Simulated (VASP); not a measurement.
Wanted: the native input for a VASP 6.6.1 run.

* Task: single point
* Functional: PBEsol
* Potentials or basis: VASP PAW PBE potentials, release 64 (Ir)
* Cutoff: 520 eV
* k mesh: 22 × 22 × 22
* Occupations: gaussian, width 0.15 eV
* Spin: no spin polarisation
* Dipole correction: no
* Further INCAR settings: ALGO = Normal; EDIFF = 1e-06; NBANDS = 10

The structure of Ir lies in POSCAR:

```
Ir
1.0
    0.0000000000      1.8909045000      1.8909045000
    1.8909045000      0.0000000000      1.8909045000
    1.8909045000      1.8909045000      0.0000000000
Ir
1
Direct
    0.0000000000      0.0000000000      0.0000000000
```

This cell differs from its parent crystal: strain -0.015 along x and y, -0.015 along z.

The input as run:

INCAR

```
PREC = Accurate ; ENCUT = 520
EDIFF = 1E-6 ; ISMEAR = 0
SIGMA = 0.15 ; LREAL = F
LASPH = T ; NELM = 60
ALGO = Normal ; ISIF = 2
LWAVE = F ; LCHARG = T
GGA = PS ; LELF = T
LVHAR = T ; NBANDS = 10
```

KPOINTS

```
Automatic mesh
0
Gamma
  22 22 22
```

Potentials or basis: VASP PAW PBE potentials, release 64 (Ir).

Run with:

```bash
$ cat potpaw_PBE.64/Ir/POTCAR > POTCAR
$ mpirun -np 1 vasp_std > vasp.out
```

Results of the run:

The pressure is 17.7 GPa. The band gap on the k mesh is zero (an odd number of electrons rules out a gap without spin polarisation).

Caveat: the cell differs from its parent crystal (strain -0.015 along x and y, -0.015 along z); the cell stands under pressure; the PAW data sets were made with another functional, which shifts forces and pressure a little; spin-orbit coupling is left out, which moves the levels of the heavy elements.

It took 16 s on 1 thread of Intel(R) Xeon(R) 6975P-C (Granite Rapids) (shared host), peak memory 0.17 GiB.
